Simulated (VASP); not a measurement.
# HfN (F-43m) in VASP: single point with r2SCAN

Aim: the single point of HfN with r2SCAN.

Program: VASP 6.6.1. These are calculated values, not measurements. Logs are shortened: lines on timing, memory, paths and dates and some standing lists are left out, and cuts for length are marked.

## Step 1: The cell of the first run

It takes space group F-43m (No. 216, cubic). The conventional cell has a = 4.910 Å, b = 4.910 Å, c = 4.910 Å, α = 90.00°, β = 90.00°, γ = 90.00°. Within 2.8 Å of Hf (site symmetry -43m) lie 4 N at 2.13 Å. Within 2.8 Å of N (site symmetry -43m) lie 4 Hf at 2.13 Å.

## Step 2: Single point, r2SCAN

POSCAR reads:

```
HfN
1.0
    0.0000000000      2.4548200000      2.4548200000
    2.4548200000      0.0000000000      2.4548200000
    2.4548200000      2.4548200000      0.0000000000
Hf N
1 1
Direct
    0.0000000000      0.0000000000      0.0000000000
    0.7500000000      0.7500000000      0.7500000000
```

INCAR.step1 reads:

```
SYSTEM = HfN
PREC     = Accurate       ! precision mode
ENCUT    = 660            ! plane-wave cutoff, eV
ISMEAR   = 0              ! smearing method
SIGMA    = 0.2            ! smearing width, eV
LREAL    = .False.        ! projectors in reciprocal space
LASPH    = .True.         ! aspherical terms in the spheres
NELM     = 120            ! most SCF steps
NBANDS   = 14             ! bands
GGA      = PE             ! functional
ALGO     = Normal         ! electronic algorithm
EDIFF    = 1E-5           ! SCF threshold, eV
LWAVE    = .True.         ! write WAVECAR
LCHARG   = .False.        ! write CHGCAR
GGA_COMPAT= .False.
```

INCAR.step2 reads:

```
SYSTEM = HfN
PREC     = Accurate       ! precision mode
ENCUT    = 660            ! plane-wave cutoff, eV
EDIFF    = 1E-6           ! SCF threshold, eV
ISMEAR   = 0              ! smearing method
SIGMA    = 0.2            ! smearing width, eV
LREAL    = .False.        ! projectors in reciprocal space
LASPH    = .True.         ! aspherical terms in the spheres
NELM     = 120            ! most SCF steps
ALGO     = Normal         ! electronic algorithm
ISIF     = 2              ! what is computed and relaxed
LWAVE    = .False.        ! write WAVECAR
LCHARG   = .False.        ! write CHGCAR
METAGGA  = R2SCAN         ! meta-GGA
LMIXTAU  = .True.       
NBANDS   = 14             ! bands
ISTART   = 1            
GGA_COMPAT= .False.
```

KPOINTS reads:

```
regular mesh
0
Gamma
  6 6 6
  0 0 0
```

Potentials or basis: VASP PAW PBE potentials, release 64 (Hf_pv, N).

Launch:

```
$ cat potpaw_PBE.64/Hf_pv/POTCAR potpaw_PBE.64/N/POTCAR > POTCAR
$ cp INCAR.step1 INCAR
$ mpirun -np 1 vasp_std > vasp.out
$ cp INCAR.step2 INCAR
$ mpirun -np 1 vasp_std > vasp.out
```

OUTCAR:

```text
SYSTEM = HfN
   PREC = Accurate
   ENCUT = 660
   EDIFF = 1E-6
   ISMEAR = 0
   LREAL = .False.
   LASPH = .True.
   NELM = 120
   ISIF = 2
   METAGGA = R2SCAN
   ISTART = 1

 ion  position               nearest neighbor table
   1  0.000  0.000  0.000-   2 2.13   2 2.13   2 2.13   2 2.13
   2  0.750  0.750  0.750-   1 2.13   1 2.13   1 2.13   1 2.13

  LATTYP: Found a face centered cubic cell.
 ALAT       =     4.9096400000

  Lattice vectors:

 A1 = (   0.0000000000,   2.4548200000,   2.4548200000)
 A2 = (   2.4548200000,   0.0000000000,   2.4548200000)
 A3 = (   2.4548200000,   2.4548200000,   0.0000000000)

Analysis of symmetry for initial positions (statically):
=====================================================================
 Subroutine PRICEL returns:
 Original cell was already a primitive cell.

 Routine SETGRP: Setting up the symmetry group for a
 face centered cubic supercell.

 Subroutine GETGRP returns: Found 24 space group operations
 (whereof 24 operations were pure point group operations)
 out of a pool of 48 trial point group operations.

The static configuration has the point symmetry T_d .

Analysis of symmetry for dynamics (positions and initial velocities):
=====================================================================
 Subroutine PRICEL returns:
 Original cell was already a primitive cell.

 Routine SETGRP: Setting up the symmetry group for a
 face centered cubic supercell.

 Subroutine GETGRP returns: Found 24 space group operations
 (whereof 24 operations were pure point group operations)
 out of a pool of 48 trial point group operations.

The dynamic configuration has the point symmetry T_d .

 Subroutine INISYM returns: Found 24 space group operations
 (whereof 24 operations are pure point group operations),
 and found     1 'primitive' translations

----------------------------------------------------------------------------------------

                                     Primitive cell

  volume of cell :      29.5862

  direct lattice vectors                    reciprocal lattice vectors
     0.000000000  2.454820000  2.454820000    -0.203680922  0.203680922  0.203680922
     2.454820000  0.000000000  2.454820000     0.203680922 -0.203680922  0.203680922
     2.454820000  2.454820000  0.000000000     0.203680922  0.203680922 -0.203680922

  length of vectors
     3.471639737  3.471639737  3.471639737     0.352785705  0.352785705  0.352785705

  position of ions in fractional coordinates (direct lattice)
     0.000000000  0.000000000  0.000000000
     0.750000000  0.750000000  0.750000000

  ion indices of the primitive-cell ions
   primitive index   ion index
                 1           1
                 2           2

----------------------------------------------------------------------------------------

 KPOINTS: regular mesh

Automatic generation of k-mesh.
 Grid dimensions read from file:
 generate k-points for:    6    6    6

 Generating k-lattice:

  Cartesian coordinates                     Fractional coordinates (reciprocal lattice)
    -0.033946820  0.033946820  0.033946820     0.166666667  0.000000000  0.000000000
     0.033946820 -0.033946820  0.033946820     0.000000000  0.166666667  0.000000000
     0.033946820  0.033946820 -0.033946820     0.000000000  0.000000000  0.166666667

  Length of vectors
     0.058797617  0.058797617  0.058797617

  Shift w.r.t. Gamma in fractional coordinates (k-lattice)
     0.000000000  0.000000000  0.000000000

 Subroutine IBZKPT returns following result:
 ===========================================

 Found     16 irreducible k-points:

 Following reciprocal coordinates:
            Coordinates               Weight
  0.000000  0.000000  0.000000      1.000000
  0.166667  0.000000  0.000000      8.000000
  0.333333  0.000000  0.000000      8.000000
  0.500000  0.000000  0.000000      4.000000
  0.166667  0.166667  0.000000      6.000000
  0.333333  0.166667  0.000000     24.000000
[... 8 lines left out ...]
 -0.333333  0.333333  0.166667     24.000000
 -0.333333  0.500000  0.166667     12.000000
   k-points           NKPTS =     16   k-points in BZ     NKDIM =     16   number of bands    NBANDS=     14
   number of dos      NEDOS =    301   number of ions     NIONS =      2
   total plane-waves  NPLWV =  27000
   dimension x,y,z NGX =    30 NGY =   30 NGZ =   30
   dimension x,y,z NGXF=    60 NGYF=   60 NGZF=   60
   ions per type =               1   1
   NGX,Y,Z   is equivalent  to a cutoff of  14.37, 14.37, 14.37 a.u.
   NGXF,Y,Z  is equivalent  to a cutoff of  28.73, 28.73, 28.73 a.u.
 SYSTEM =  HfN
   PREC   = accura    normal or accurate (medium, high low for compatibility)
   ISTART =      1    job   : 0-new  1-cont  2-samecut
   ICHARG =      0    charge: 1-file 2-atom 10-const
   ISPIN  =      1    spin polarized calculation?
   LNONCOLLINEAR =      F non collinear calculations
   LSORBIT =      F    spin-orbit coupling
   LASPH  =      T    aspherical Exc in radial PAW
   ENCUT  =  660.0 eV  48.51 Ry    6.96 a.u.   7.27  7.27  7.27*2*pi/ulx,y,z
   NELM   =    120;   NELMIN=  2; NELMDL=  0     # of ELM steps
   EDIFF  = 0.1E-05   stopping-criterion for ELM
   LREAL  =      F    real-space projection
   EDIFFG = 0.1E-04   stopping-criterion for IOM
   NSW    =      0    number of steps for IOM
   IBRION =     -1    ionic relax: 0-MD 1-quasi-New 2-CG
   NFREE  =      0    steps in history (QN), initial steepest desc. (CG)
   ISIF   =      2    stress and relaxation
   ISYM   =      2    0-nonsym 1-usesym 2-fastsym
   POTIM  = 0.5000    time-step for ionic-motion
   TEBEG  =    0.0;   TEEND  =   0.0 temperature during run
   PSTRESS=    0.0 pullay stress
   NELECT =      15.0000    total number of electrons
   NUPDOWN=      -1.0000    fix difference up-down
   EMIN   =  10.00;   EMAX   =-10.00  energy-range for DOS
   EFERMI =   0.00;   METHOD = LEGACY
   ISMEAR =     0;   SIGMA  =   0.20  broadening in eV -4-tet -1-fermi 0-gaus
   EFERMI_NEDOS =   21; number of points for ismear=-14 and -15
   IALGO  =     38    algorithm
   IMIX   =      4    mixing-type and parameters
     AMIX     =   0.40;   BMIX     =  1.00
     AMIX_MAG =   1.60;   BMIX_MAG =  1.00
  volume/ion in A,a.u.               =      14.79        99.83
  Fermi-wavevector in a.u.,A,eV,Ry     =   1.305396  2.466841 23.185125  1.704059
  Thomas-Fermi vector in A             =   2.436268
   LORBIT       =      0    0 simple, 1 ext, 2 COOP (PROOUT), +10 PAW based schemes
   METAGGA = R2SCAN    functional components
   LHFCALC =     F    Hartree Fock is set to
   AEXX    =    0.0000 exact exchange contribution
   IVDW    =     0    specifies the selected vdW correction
   LEPSILON=     F    determine dielectric tensor
   LRPA    =     F    only Hartree local field effects (RPA)
 non-spin polarized calculation
 Gauss-broadening in eV      SIGMA  =   0.20
  energy-cutoff  :      660.00
  volume of cell :       29.59
 maximum number of plane-waves:      1158
 NGX is ok and might be reduce to    30

 number of electron      14.9999999 magnetization

 Free energy of the ion-electron system (eV)
  ---------------------------------------------------
  ext. energy  EPLUGINS =         0.00000000
  ---------------------------------------------------
  free energy    TOTEN  =       -57.72186967 eV

  energy without entropy =      -57.71457545  energy(sigma->0) =      -57.71822256

 E-fermi :   5.9708     XC(G=0): -11.9471

 val. band max:        5.6582691479   @ k =   0.5000   0.3333   0.1667
 cond. band min:       6.1805991119   @ k =   0.3333   0.1667   0.0000
 fundamental gap:      0.5223299640
 Fermi energy:         5.9707917017

 k-point     1 :       0.0000    0.0000    0.0000
  band No.  band energies     occupation
      1     -26.5690      2.00000
      2     -26.5690      2.00000
      3     -26.5690      2.00000
      4     -11.4658      2.00000
      5      -0.0356      2.00000
      6      -0.0356      2.00000
      7      -0.0356      2.00000
      8       5.0967      2.00000
      9       8.2437      0.00000
     10       8.2437      0.00000
     11      12.6870      0.00000
     12      12.6870      0.00000
     13      12.6870      0.00000
     14      16.9836      0.00000

 k-point     2 :       0.1667    0.0000    0.0000
  band No.  band energies     occupation
      1     -26.6966      2.00000
      2     -26.5854      2.00000
      3     -26.5854      2.00000
      4     -11.1691      2.00000
      5      -0.4801      2.00000
      6       0.1536      2.00000
      7       0.1536      2.00000
      8       6.4066      0.00206
      9       7.9054      0.00000
     10       7.9054      0.00000
     11      12.0463      0.00000
     12      13.1129      0.00000
     13      13.1129      0.00000
     14      16.6432      0.00000

 k-point     3 :       0.3333    0.0000    0.0000
  band No.  band energies     occupation
      1     -26.9406      2.00000
      2     -26.6178      2.00000
      3     -26.6178      2.00000
      4     -10.6329      2.00000
      5      -0.5945      2.00000
      6       0.4708      2.00000
      7       0.4708      2.00000
      8       7.7108      0.00000
      9       8.0394      0.00000
     10       8.0395      0.00000
     11      11.1902      0.00000
     12      12.4672      0.00000
     13      12.4672      0.00000
     14      14.4043      0.00000

 k-point     4 :       0.5000    0.0000    0.0000
  band No.  band energies     occupation
      1     -27.0576      2.00000
      2     -26.6339      2.00000
      3     -26.6339      2.00000
      4     -10.4012      2.00000
      5      -0.3024      2.00000
      6       0.5881      2.00000
      7       0.5881      2.00000
      8       7.3455      0.00000
      9       8.7637      0.00000
     10       8.7637      0.00000
     11      10.4613      0.00000
     12      11.2468      0.00000
     13      11.2468      0.00000
     14      15.6420      0.00000

 k-point     5 :       0.1667    0.1667    0.0000
  band No.  band energies     occupation
      1     -26.6999      2.00000
      2     -26.6102      2.00000
      3     -26.6102      2.00000
      4     -11.0692      2.00000
      5      -0.7743      2.00000
      6       0.3362      2.00000
      7       0.3362      2.00000
      8       6.4992      0.00019
      9       7.2133      0.00000
     10       8.6352      0.00000
     11      12.7305      0.00000
[... 140 lines left out ...]
 k-point    14 :       0.5000    0.3333    0.1667
  band No.  band energies     occupation
      1     -26.9552      2.00000
      2     -26.7533      2.00000
      3     -26.6717      2.00000
      4     -10.2708      2.00000
      5      -0.7093      2.00000
      6       0.6085      2.00000
      7       1.2151      2.00000
      8       5.6583      1.97289
      9       7.7215      0.00000
     10       9.3308      0.00000
     11      11.7569      0.00000
     12      12.5173      0.00000
     13      13.0892      0.00000
     14      16.2803      0.00000

 k-point    15 :      -0.3333    0.3333    0.1667
  band No.  band energies     occupation
      1     -26.9788      2.00000
      2     -26.8059      2.00000
      3     -26.6961      2.00000
      4     -10.1115      2.00000
      5      -0.0414      2.00000
      6       0.2108      2.00000
      7       1.4931      2.00000
      8       5.0063      2.00000
      9       7.6031      0.00000
     10       9.1869      0.00000
     11      11.6718      0.00000
     12      12.3277      0.00000
     13      14.3040      0.00000
     14      16.6428      0.00000

 k-point    16 :      -0.3333    0.5000    0.1667
  band No.  band energies     occupation
      1     -26.9986      2.00000
      2     -26.7956      2.00000
      3     -26.7345      2.00000
      4     -10.0297      2.00000
      5      -0.7023      2.00000
      6       0.9822      2.00000
      7       1.8673      2.00000
      8       4.4037      2.00000
      9       7.5382      0.00000
     10       9.6970      0.00000
     11      10.9236      0.00000
     12      12.2694      0.00000
     13      16.6249      0.00000
     14      16.9885      0.00000

------------------------ aborting loop because EDIFF is reached ----------------------------------------

  FORCE on cell =-STRESS in cart. coord.  units (eV):
  Direction    XX          YY          ZZ          XY          YZ          ZX
  --------------------------------------------------------------------------------------
  -------------------------------------------------------------------------------------
  Total       -0.6669400     -0.6669400     -0.6669400      0.0000000      0.0000000      0.0000000
  in kB      -36.1167275    -36.1167275    -36.1167275      0.0000000      0.0000000      0.0000000
  external PRESSURE =     -36.1167275 kB  Pullay stress =       0.0000000 kB

 VOLUME and BASIS-vectors are now :
 -----------------------------------------------------------------------------
  energy-cutoff  :      660.00
  volume of cell :       29.59
      direct lattice vectors                 reciprocal lattice vectors
     0.000000000  2.454820000  2.454820000    -0.203680922  0.203680922  0.203680922
     2.454820000  0.000000000  2.454820000     0.203680922 -0.203680922  0.203680922
     2.454820000  2.454820000  0.000000000     0.203680922  0.203680922 -0.203680922

 POSITION                                       TOTAL-FORCE (eV/Angst)
 -----------------------------------------------------------------------------------
      0.00000      0.00000      0.00000        -0.000000     -0.000000     -0.000000
      3.68223      3.68223      3.68223         0.000000      0.000000      0.000000
 -----------------------------------------------------------------------------------
    total drift:                               -0.000000     -0.000000     -0.000000

  FREE ENERGIE OF THE ION-ELECTRON SYSTEM (eV)
  ---------------------------------------------------
  free  energy   TOTEN  =       -57.7218696676 eV

  energy  without entropy=      -57.7145754528  energy(sigma->0) =      -57.71822256
```

Run time: 88 s. Hardware: 1 thread of Intel Xeon 8259CL, shared host; peak memory 0.18 GiB.

Results:

```yaml
Free_energy: -57.7219 eV
Pressure: -3.6 GPa
Band_gap_on_the_k_mesh: zero (an odd number of electrons rules out a gap without spin polarisation)
```

Levels at points of the mesh, in eV from the Fermi level:
```csv
k point,band 5,band 6,band 7,band 8,band 9,band 10
"(0.00, 0.00, 0.00)",-6.01,-6.01,-6.01,-0.87,2.27,2.27
"(0.50, 0.00, 0.00)",-6.27,-5.38,-5.38,1.37,2.79,2.79
"(0.50, 0.50, 0.00)",-7.37,-4.13,-4.13,-1.46,2.29,4.13
```

Caveat: the k points lie up to 0.37 Å⁻¹ apart, too coarse for converged energies and pressures of a metal; the PAW data sets were made with another functional, which shifts forces and pressure a little; spin-orbit coupling is left out, which moves the levels of the heavy elements; an odd number of electrons without spin polarisation forces a metal; a magnetic or distorted state may lie lower.

The gap in the log of VASP goes by the Fermi energy; the results here count the filled bands.